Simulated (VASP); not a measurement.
# Cr (Pm-3m) in VASP: further runs

Cr is run at these levels: PBE; tasks: single point.

All numbers are computed with VASP 6.6.1; they aren't measurements. Logs are shortened: lines on timing, memory, paths and dates and some standing lists are left out, and cuts for length are marked.

## (1) The cell of the first run

It takes space group Pm-3m (No. 221, cubic). Conventional cell: a = 2.355 Å, b = 2.355 Å, c = 2.355 Å, α = 90.00°, β = 90.00°, γ = 90.00°. Within 3.1 Å of Cr (site symmetry m-3m) lie 6 Cr at 2.35 Å.

## (2) Single point, PBE

File INCAR:

```
SYSTEM = Cr
  PREC = Accurate
  ENCUT = 500
  EDIFF = 1E-6
  ISMEAR = -1
  SIGMA = 0.06122561905347299
  LREAL = .False.
  LASPH = .True.
  NELM = 120
  ALGO = Normal
  ISIF = 2
  LWAVE = .False.
  LCHARG = .False.
  GGA = PE
  NBANDS = 12
  GGA_COMPAT = .False.
```

File KPOINTS:

```
Automatic mesh
0
Gamma
  16 16 16
  0 0 0
```

File POSCAR:

```
Cr
1.0
    2.3547220700      0.0000000000      0.0000000000
    0.0000000000      2.3547220700      0.0000000000
    0.0000000000      0.0000000000      2.3547220700
Cr
1
Direct
    0.0000000000      0.0000000000      0.0000000000
```

Potentials or basis: VASP PAW PBE potentials, release 64 (Cr_pv).

Started as:

```bash
$ cat potpaw_PBE.64/Cr_pv/POTCAR > POTCAR
$ mpirun -np 1 vasp_std > vasp.out
```

OUTCAR:

```text
SYSTEM = Cr
   PREC = Accurate
   ENCUT = 500
   EDIFF = 1E-6
   ISMEAR = -1
   LREAL = .False.
   LASPH = .True.
   NELM = 120
   ISIF = 2
   GGA = PE

 ion  position               nearest neighbor table
   1  0.000  0.000  0.000-

  LATTYP: Found a simple cubic cell.
 ALAT       =     2.3547220700

  Lattice vectors:

 A1 = (   2.3547220700,   0.0000000000,   0.0000000000)
 A2 = (   0.0000000000,   2.3547220700,   0.0000000000)
 A3 = (   0.0000000000,   0.0000000000,   2.3547220700)

Analysis of symmetry for initial positions (statically):
=====================================================================
 Subroutine PRICEL returns:
 Original cell was already a primitive cell.

 Routine SETGRP: Setting up the symmetry group for a
 simple cubic supercell.

 Subroutine GETGRP returns: Found 48 space group operations
[... 9 lines left out ...]

 Routine SETGRP: Setting up the symmetry group for a
 simple cubic supercell.

 Subroutine GETGRP returns: Found 48 space group operations
[... 11 lines left out ...]
                                     Primitive cell

  volume of cell :      13.0563

  direct lattice vectors                    reciprocal lattice vectors
     2.354722070  0.000000000  0.000000000     0.424678569  0.000000000  0.000000000
     0.000000000  2.354722070  0.000000000     0.000000000  0.424678569  0.000000000
     0.000000000  0.000000000  2.354722070     0.000000000  0.000000000  0.424678569

  length of vectors
     2.354722070  2.354722070  2.354722070     0.424678569  0.424678569  0.424678569

  position of ions in fractional coordinates (direct lattice)
     0.000000000  0.000000000  0.000000000

  ion indices of the primitive-cell ions
   primitive index   ion index
                 1           1

----------------------------------------------------------------------------------------

 KPOINTS: Automatic mesh

Automatic generation of k-mesh.
 Grid dimensions read from file:
 generate k-points for:   16   16   16

 Generating k-lattice:

  Cartesian coordinates                     Fractional coordinates (reciprocal lattice)
     0.026542411  0.000000000  0.000000000     0.062500000  0.000000000  0.000000000
     0.000000000  0.026542411  0.000000000     0.000000000  0.062500000  0.000000000
     0.000000000  0.000000000  0.026542411     0.000000000  0.000000000  0.062500000

  Length of vectors
     0.026542411  0.026542411  0.026542411

  Shift w.r.t. Gamma in fractional coordinates (k-lattice)
     0.000000000  0.000000000  0.000000000

 Subroutine IBZKPT returns following result:
 ===========================================

 Found    165 irreducible k-points:

 Following reciprocal coordinates:
            Coordinates               Weight
  0.000000  0.000000  0.000000      1.000000
  0.062500  0.000000  0.000000      6.000000
  0.125000  0.000000  0.000000      6.000000
  0.187500  0.000000  0.000000      6.000000
  0.250000  0.000000  0.000000      6.000000
  0.312500  0.000000  0.000000      6.000000
[... 16 lines left out ...]
  0.437500  0.125000  0.000000     24.000000
  0.500000  0.125000  0.000000     12.000000
 [... further k-points ...]
   k-points           NKPTS =    165   k-points in BZ     NKDIM =    165   number of bands    NBANDS=     12
   number of dos      NEDOS =    301   number of ions     NIONS =      1
   total plane-waves  NPLWV =   5832
   dimension x,y,z NGX =    18 NGY =   18 NGZ =   18
   dimension x,y,z NGXF=    36 NGYF=   36 NGZF=   36
   ions per type =               1
   NGX,Y,Z   is equivalent  to a cutoff of  12.71, 12.71, 12.71 a.u.
   NGXF,Y,Z  is equivalent  to a cutoff of  25.42, 25.42, 25.42 a.u.
 SYSTEM =  Cr
   PREC   = accura    normal or accurate (medium, high low for compatibility)
   ISTART =      0    job   : 0-new  1-cont  2-samecut
   ICHARG =      2    charge: 1-file 2-atom 10-const
   ISPIN  =      1    spin polarized calculation?
   LNONCOLLINEAR =      F non collinear calculations
   LSORBIT =      F    spin-orbit coupling
   LASPH  =      T    aspherical Exc in radial PAW
   ENCUT  =  500.0 eV  36.75 Ry    6.06 a.u.   4.29  4.29  4.29*2*pi/ulx,y,z
   NELM   =    120;   NELMIN=  2; NELMDL= -5     # of ELM steps
   EDIFF  = 0.1E-05   stopping-criterion for ELM
   LREAL  =      F    real-space projection
   EDIFFG = 0.1E-04   stopping-criterion for IOM
   NSW    =      0    number of steps for IOM
   IBRION =     -1    ionic relax: 0-MD 1-quasi-New 2-CG
   NFREE  =      0    steps in history (QN), initial steepest desc. (CG)
   ISIF   =      2    stress and relaxation
   ISYM   =      2    0-nonsym 1-usesym 2-fastsym
   POTIM  = 0.5000    time-step for ionic-motion
   TEBEG  =    0.0;   TEEND  =   0.0 temperature during run
   PSTRESS=    0.0 pullay stress
   NELECT =      12.0000    total number of electrons
   NUPDOWN=      -1.0000    fix difference up-down
   EMIN   =  10.00;   EMAX   =-10.00  energy-range for DOS
   EFERMI =   0.00;   METHOD = LEGACY
   ISMEAR =    -1;   SIGMA  =   0.06  broadening in eV -4-tet -1-fermi 0-gaus
   EFERMI_NEDOS =   21; number of points for ismear=-14 and -15
   IALGO  =     38    algorithm
   IMIX   =      4    mixing-type and parameters
     AMIX     =   0.40;   BMIX     =  1.00
     AMIX_MAG =   1.60;   BMIX_MAG =  1.00
  volume/ion in A,a.u.               =      13.06        88.11
  Fermi-wavevector in a.u.,A,eV,Ry     =   1.591704  3.007884 34.470647  2.533521
  Thomas-Fermi vector in A             =   2.690203
   LORBIT       =      0    0 simple, 1 ext, 2 COOP (PROOUT), +10 PAW based schemes
   GGA     = PE    functional components
   LHFCALC =     F    Hartree Fock is set to
   AEXX    =    0.0000 exact exchange contribution
   IVDW    =     0    specifies the selected vdW correction
   LEPSILON=     F    determine dielectric tensor
   LRPA    =     F    only Hartree local field effects (RPA)
 non-spin polarized calculation
  energy-cutoff  :      500.00
  volume of cell :       13.06
 maximum number of plane-waves:       342
 NGX is ok and might be reduce to    18
   NGX =  9   NGY =  9   NGZ =  9

 number of electron      12.0000015 magnetization

 Free energy of the ion-electron system (eV)
  ---------------------------------------------------
  ext. energy  EPLUGINS =         0.00000000
  ---------------------------------------------------
  free energy    TOTEN  =        -8.50696417 eV

  energy without entropy =       -8.49028992  energy(sigma->0) =       -8.49862704

 E-fermi :   9.3915     XC(G=0): -12.8470

 val. band max:        9.3636392712   @ k =   0.5000   0.3125   0.1875
 cond. band min:       9.3932401352   @ k =   0.5000   0.2500   0.2500
 fundamental gap:      0.0296008639
 Fermi energy:         9.3914723274

 k-point     1 :       0.0000    0.0000    0.0000
  band No.  band energies     occupation
      1     -33.1496      2.00000
      2     -33.1496      2.00000
      3     -33.1496      2.00000
      4       2.1281      2.00000
      5       6.3108      2.00000
      6       6.3108      2.00000
      7      11.7993      0.00000
      8      11.7993      0.00000
      9      11.7993      0.00000
     10      16.9081      0.00000
     11      28.7542      0.00000
     12      28.7542      0.00000

 k-point     2 :       0.0625    0.0000    0.0000
  band No.  band energies     occupation
      1     -33.1879      2.00000
      2     -33.1463      2.00000
      3     -33.1463      2.00000
      4       2.2511      2.00000
      5       6.3371      2.00000
      6       6.3981      2.00000
      7      11.7156      0.00000
      8      11.7156      0.00000
      9      11.8057      0.00000
     10      16.9081      0.00000
     11      27.5947      0.00000
     12      28.9407      0.00000

 k-point     3 :       0.1250    0.0000    0.0000
  band No.  band energies     occupation
      1     -33.2968      2.00000
      2     -33.1370      2.00000
      3     -33.1370      2.00000
      4       2.6088      2.00000
      5       6.4128      2.00000
      6       6.6521      2.00000
      7      11.4835      0.00000
      8      11.4835      0.00000
      9      11.8240      0.00000
     10      16.9080      0.00000
     11      25.4276      0.00000
     12      29.4817      0.00000

 k-point     4 :       0.1875    0.0000    0.0000
  band No.  band energies     occupation
      1     -33.4576      2.00000
      2     -33.1231      2.00000
      3     -33.1230      2.00000
      4       3.1688      2.00000
      5       6.5281      2.00000
      6       7.0461      2.00000
      7      11.1520      0.00000
      8      11.1520      0.00000
      9      11.8515      0.00000
     10      16.9078      0.00000
     11      23.1757      0.00000
     12      30.3308      0.00000

 k-point     5 :       0.2500    0.0000    0.0000
  band No.  band energies     occupation
      1     -33.6446      2.00000
      2     -33.1065      2.00000
      3     -33.1065      2.00000
      4       3.8808      2.00000
      5       6.6676      2.00000
      6       7.5297      2.00000
      7      10.7824      0.00000
      8      10.7824      0.00000
      9      11.8841      0.00000
     10      16.9072      0.00000
     11      21.0781      0.00000
     12      31.4301      0.00000
[... 228 lines left out ...]
      1     -33.8105      2.00000
      2     -33.2309      2.00000
      3     -33.0779      2.00000
      4       5.0307      2.00000
      5       7.0699      2.00000
      6       8.0578      2.00000
      7      10.3770      0.00000
      8      10.4802      0.00000
      9      11.6383      0.00000
     10      16.9065      0.00000
     11      19.6008      0.00000
     12      28.0507      0.00000

 k-point    22 :       0.3750    0.1250    0.0000
  band No.  band energies     occupation
      1     -33.9630      2.00000
      2     -33.2156      2.00000
      3     -33.0640      2.00000
      4       5.7780      2.00000
      5       7.2049      2.00000
      6       8.1077      2.00000
      7      10.2032      0.00000
      8      10.5664      0.00000
      9      11.6719      0.00000
     10      16.9030      0.00000
     11      18.0243      0.00000
     12      28.7054      0.00000

 k-point    23 :       0.4375    0.1250    0.0000
  band No.  band energies     occupation
      1     -34.0637      2.00000
      2     -33.2053      2.00000
      3     -33.0546      2.00000
      4       6.4244      2.00000
      5       7.3237      2.00000
      6       7.8689      2.00000
      7      10.0238      0.00007
      8      10.9350      0.00000
      9      11.6947      0.00000
     10      16.8221      0.00000
     11      16.9873      0.00000
     12      29.1345      0.00000

 k-point    24 :       0.5000    0.1250    0.0000
  band No.  band energies     occupation
      1     -34.0989      2.00000
      2     -33.2016      2.00000
      3     -33.0514      2.00000
      4       6.7331      2.00000
      5       7.4598      2.00000
      6       7.5948      2.00000
      7       9.9619      0.00018
      8      11.1234      0.00000
      9      11.7027      0.00000
     10      16.4616      0.00000
     11      16.9245      0.00000
     12      29.2740      0.00000

 [... further k-points ...]

------------------------ aborting loop because EDIFF is reached ----------------------------------------

  FORCE on cell =-STRESS in cart. coord.  units (eV):
  Direction    XX          YY          ZZ          XY          YZ          ZX
  --------------------------------------------------------------------------------------
  -------------------------------------------------------------------------------------
  Total       -0.2930889     -0.2930889     -0.2930889     -0.0000000     -0.0000000      0.0000000
  in kB      -35.9659023    -35.9659023    -35.9659023     -0.0000000     -0.0000000      0.0000000
  external PRESSURE =     -35.9659023 kB  Pullay stress =       0.0000000 kB

 VOLUME and BASIS-vectors are now :
 -----------------------------------------------------------------------------
  energy-cutoff  :      500.00
  volume of cell :       13.06
      direct lattice vectors                 reciprocal lattice vectors
     2.354722070  0.000000000  0.000000000     0.424678569  0.000000000  0.000000000
     0.000000000  2.354722070  0.000000000     0.000000000  0.424678569  0.000000000
     0.000000000  0.000000000  2.354722070     0.000000000  0.000000000  0.424678569

 POSITION                                       TOTAL-FORCE (eV/Angst)
 -----------------------------------------------------------------------------------
      0.00000      0.00000      0.00000         0.000000      0.000000      0.000000
 -----------------------------------------------------------------------------------
    total drift:                                0.000000      0.000000      0.000000

  FREE ENERGIE OF THE ION-ELECTRON SYSTEM (eV)
  ---------------------------------------------------
  free  energy   TOTEN  =        -8.5069641693 eV

  energy  without entropy=       -8.4902899177  energy(sigma->0) =       -8.49862704
```

Wall time 27 s (1 thread of Intel Xeon 8259CL, shared host); peak memory 0.13 GiB.

What came out:

```yaml
Free_energy: -8.5070 eV
Pressure: -3.6 GPa
Band_gap_on_the_k_mesh: zero (band 6 reaches 10.43 eV, above the bottom of band 7 at 8.75 eV)
```

Levels at points of the mesh, in eV from the Fermi level:
| k point | band 4 | band 5 | band 6 | band 7 | band 8 | band 9 |
| --- | --- | --- | --- | --- | --- | --- |
| (0.00, 0.00, 0.00) | -7.26 | -3.08 | -3.08 | 2.41 | 2.41 | 2.41 |
| (0.50, 0.00, 0.00) | -3.05 | -2.34 | -0.68 | 0.51 | 0.51 | 2.58 |
| (0.50, 0.50, 0.00) | -4.39 | -1.64 | 0.92 | 0.92 | 3.63 | 6.08 |
| (0.50, 0.50, 0.50) | -2.82 | -2.82 | -2.82 | 3.74 | 3.74 | 7.52 |

Caveat: the run has no spin polarisation. Spin polarisation is off, so any magnetic state and its effect on volume and gap are missing.

## (3) Single point, PBE

File INCAR:

```
ALGO = Normal
EDIFF = 1E-6
ENCUT = 500
GGA = PE
GGA_COMPAT = False
ISIF = 2
ISMEAR = -1
LASPH = True
LCHARG = False
LREAL = False
LWAVE = False
NBANDS = 12
NELM = 120
PREC = Accurate
SIGMA = 0.06122561905347299
```

File KPOINTS:

```
k-points
0
Gamma
  16 16 16
```

POSCAR is that of step 2.

Potentials or basis: VASP PAW PBE potentials, release 64 (Cr_pv).

Started as:

```bash
$ cat potpaw_PBE.64/Cr_pv/POTCAR > POTCAR
$ mpirun -np 1 vasp_std > vasp.out
```

Run time: 27 s. Hardware: 1 thread of Intel Xeon 8259CL, shared host; peak memory 0.14 GiB.

It converged, with:

```
Free energy            : -8.5070 eV
Pressure               : -3.6 GPa
Band gap on the k mesh : zero (band 6 reaches 10.43 eV, above the bottom of band 7 at 8.75 eV)
```

Levels at points of the mesh, in eV from the Fermi level:
| k point | band 4 | band 5 | band 6 | band 7 | band 8 | band 9 |
| --- | --- | --- | --- | --- | --- | --- |
| (0.00, 0.00, 0.00) | -7.26 | -3.08 | -3.08 | 2.41 | 2.41 | 2.41 |
| (0.50, 0.00, 0.00) | -3.05 | -2.34 | -0.68 | 0.51 | 0.51 | 2.58 |
| (0.50, 0.50, 0.00) | -4.39 | -1.64 | 0.92 | 0.92 | 3.63 | 6.08 |
| (0.50, 0.50, 0.50) | -2.82 | -2.82 | -2.82 | 3.74 | 3.74 | 7.52 |

Caveat: the run has no spin polarisation. Spin polarisation is off, so any magnetic state and its effect on volume and gap are missing.

[end of part 1 of 2]
